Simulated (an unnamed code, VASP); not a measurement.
## Si3N4 in VASP and in the unnamed code

```
Si N
1.0
     7.61700    0.00000    0.00000
    -3.80850    6.59652    0.00000
     0.00000    0.00000    2.91340
Si N
6 8
Direct
  0.17405 0.76794 0.25000
  0.40611 0.17405 0.75000
  0.23206 0.40611 0.25000
  0.82595 0.23206 0.75000
  0.59389 0.82595 0.25000
  0.76794 0.59389 0.75000
  0.33333 0.66667 0.25000
  0.66667 0.33333 0.75000
  0.32979 0.03000 0.25000
  0.29979 0.32979 0.75000
  0.97000 0.29979 0.25000
  0.67021 0.97000 0.75000
  0.70021 0.67021 0.25000
  0.03000 0.70021 0.75000
```

Alike in both runs: task electric field gradients; functional r2SCAN; k mesh 4 × 4 × 9; occupations fermi-dirac, width 0.01 eV; no spin polarisation.

|  | VASP | unnamed code |
| --- | --- | --- |
| version | VASP 6.6.1 | unnamed code |
| potentials or method | VASP PAW PBE potentials, release 64 (Si, N) | plane-wave PAW, scalar-relativistic |
| plane-wave cutoff (eV) | 580 | 500 |
| valence electrons in the cell | 64 | 64 |

```csv
,VASP,unnamed code,unnamed code less VASP
gap on the k mesh at the Fermi level (eV),4.97,4.98,+0.007
pressure (GPa),-1.7,-1.6,+0.03
"traceless stress, the component that is largest in VASP (GPa)",-0.50,-0.45,+0.049
rms of the force components (eV/Å),0.024,0.024,-0.0002
size of Vzz on the site where it differs most (V/Å²),47.0,50.1,+3.11
```

VASP's potentials were made for PBE, not for r2SCAN. Atom by atom the forces differ by 0.001 eV/Å (rms over components). The functional is the same, so the differences come from potentials, cutoffs and numerics.

Cost of the runs:

|  | VASP | unnamed code |
| --- | --- | --- |
| wall time | not given | 15 s |
| run on | 1 core | 4 threads |
| processor | virtual AMD Turin | Arm Neoverse N1 |
| launch command | `mpirun -np 1 vasp_std > vasp.out` | `dft run input.yaml --threads 4 --pin off --max-ram 8192MiB --backend cpu --events-out ev --progress --plain --runs-dir out` |

Each run was timed once on a shared host, so it is rough. A run may also have computed things that aren't shown. The unnamed code was a development build. These times show the scale of the cost.
